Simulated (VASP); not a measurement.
A run of VASP 6.6.1 is set up as follows.

INCAR

```
ALGO = Normal
EDIFF = 1E-6
ENCUT = 520
GGA = PS
GGA_COMPAT = False
ISIF = 2
ISMEAR = -1
ISYM = 0
LASPH = True
LCHARG = False
LREAL = Auto
LWAVE = False
NBANDS = 165
NELECT = 256.0
NELM = 120
PREC = Accurate
SIGMA = 0.05
```

The input KPOINTS:

```
Automatic mesh
0
Gamma
  1 1 1
  0.25 0.25 0.25
```

Contents of POSCAR:

```
MgC63
1.0
    7.1076060000      0.0000000000      0.0000000000
    0.0000000000      7.1076060000      0.0000000000
    0.0000000000      0.0000000000      7.1076060000
C Mg
63 1
Direct
    0.9995680000      0.0005560000      0.9997150000
    0.9994240000      0.0004020000      0.5000920000
    0.9993870000      0.5009140000      0.9994860000
    0.9996880000      0.5005470000      0.4997160000
    0.4999270000      0.0003920000      0.9994900000
    0.4996060000      0.0006430000      0.4997000000
    0.4995870000      0.5005350000      0.9998230000
    0.1254170000      0.1263840000      0.1255490000
    0.1217370000      0.1226770000      0.6235170000
    0.1216860000      0.6243290000      0.1217680000
    0.1251220000      0.6254460000      0.6246240000
    0.6233320000      0.1226800000      0.1218000000
    0.6244560000      0.1261240000      0.6246020000
    0.6244640000      0.6254430000      0.1252350000
    0.6469680000      0.6478830000      0.6471130000
    0.2497920000      0.2507510000      0.0007760000
    0.2463830000      0.2473130000      0.5036810000
    0.2497700000      0.7504550000      0.9988220000
    0.2459790000      0.7543580000      0.4960350000
    0.7494570000      0.2506960000      0.9988440000
    0.7533790000      0.2469100000      0.4960110000
    0.7493260000      0.7503470000      0.0004110000
    0.7526060000      0.7535800000      0.5037020000
    0.3754530000      0.3763890000      0.1254230000
    0.3518970000      0.3529650000      0.6484810000
    0.3763770000      0.8790900000      0.1217400000
    0.3750920000      0.8756750000      0.6245970000
    0.8780830000      0.3773300000      0.1217250000
    0.8747050000      0.3760090000      0.6245920000
    0.8743280000      0.8753620000      0.1252570000
    0.8774810000      0.8784870000      0.6235150000
    0.2498210000      0.0016440000      0.2499170000
    0.2497520000      0.9996760000      0.7496420000
    0.2463450000      0.5044740000      0.2464610000
    0.2459860000      0.4968370000      0.7535040000
    0.7494820000      0.9997120000      0.2498490000
    0.7493450000      0.0012490000      0.7495070000
    0.7533880000      0.4968150000      0.2460380000
    0.7525890000      0.5044800000      0.7527550000
    0.3754660000      0.1263080000      0.3755620000
    0.3763610000      0.1226450000      0.8781910000
    0.3516800000      0.6495200000      0.3518950000
    0.3750770000      0.6254080000      0.8748100000
    0.8781030000      0.1226170000      0.3764940000
    0.8743260000      0.1261000000      0.8745230000
    0.8747090000      0.6254450000      0.3751450000
    0.8774700000      0.6243480000      0.8776220000
    0.0006510000      0.2507670000      0.2499090000
    0.9987320000      0.2506770000      0.7496600000
    0.9987120000      0.7504950000      0.2498510000
    0.0002900000      0.7503340000      0.7495020000
    0.5035450000      0.2472990000      0.2464670000
    0.4958820000      0.2469600000      0.7534570000
    0.4958790000      0.7543360000      0.2461000000
    0.5035490000      0.7535460000      0.7527280000
    0.1253090000      0.3763830000      0.3755560000
    0.1216620000      0.3773270000      0.8782020000
    0.1216580000      0.8791180000      0.3765030000
    0.1251420000      0.8753380000      0.8745110000
    0.6485230000      0.3528290000      0.3519420000
    0.6244240000      0.3760120000      0.8748090000
    0.6244700000      0.8756720000      0.3751570000
    0.6233380000      0.8784770000      0.8775990000
    0.4983540000      0.4994190000      0.4981480000
```

Potentials or basis: VASP PAW PBE potentials, release 64 (C, Mg).

The run is started by

```console
$ cat potpaw_PBE.64/C/POTCAR potpaw_PBE.64/Mg/POTCAR > POTCAR
$ mpirun -np 1 vasp_std > vasp.out
```

(1) Estimate the largest force.

Answers

(1) 0.296 eV/Å.

Caveat: the cell carries a net charge on a neutralising background, which shifts energy and pressure; the PAW data sets were made with another functional, which shifts forces and pressure a little.

Timing: the PBEsol single point behind this (64 atoms in its input) took 6.4 min of wall time on one MPI rank of Intel Xeon (Emerald Rapids). The host was shared with other jobs, which can slow a run.
